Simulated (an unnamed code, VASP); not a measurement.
**RbRe in VASP and in the unnamed code**

```xyz
2
Lattice="4.6465 0.0000 0.0000 0.0000 4.6465 0.0000 0.0000 0.0000 4.6465" Properties=species:S:1:pos:R:3 pbc="T T T"
Rb    2.3232    2.3232    2.3232
Re    0.0000    0.0000    0.0000
```

Alike in both runs: task relaxation of cell and atoms; functional PBE; k mesh 4 × 4 × 4; occupations gaussian, width 0.1 eV; no spin polarisation.

|  | VASP | unnamed code |
| --- | --- | --- |
| version | VASP 6.6.1 | unnamed code |
| potentials or method | VASP PAW PBE potentials, release 64 (Rb_sv, Re_sv_GW), cutoff 500 eV | scalar-relativistic, plane waves, PAW |
| valence electrons in the cell | 24 | 24 |

```tsv
	VASP	unnamed code	unnamed code less VASP
gap on the k mesh at the Fermi level, each at its own relaxed structure (eV)	none	none	-
relaxed volume (Å³/atom)	26.14	25.79	-0.351
relaxed cell length with the largest relative difference (Å)	3.739	3.723	-0.0168
```

A gap of «none» marks a metal or a gap that the smearing closes.

Spin-orbit coupling is off throughout. Noted on VASP's run: the volume moved by over 15 %.

Cost of the runs:

- unnamed code: 7.9 s of wall time on 1 thread of an Arm Neoverse V1, started by `dft run input.yaml --threads 1 --pin off --max-ram 2048MiB --backend cpu --events-out ev --progress --plain --runs-dir out`.

Each run was timed once on a host shared with other jobs, which can slow it. The unnamed code's time covers its whole relaxation, of 7 steps. The unnamed code was a development build.
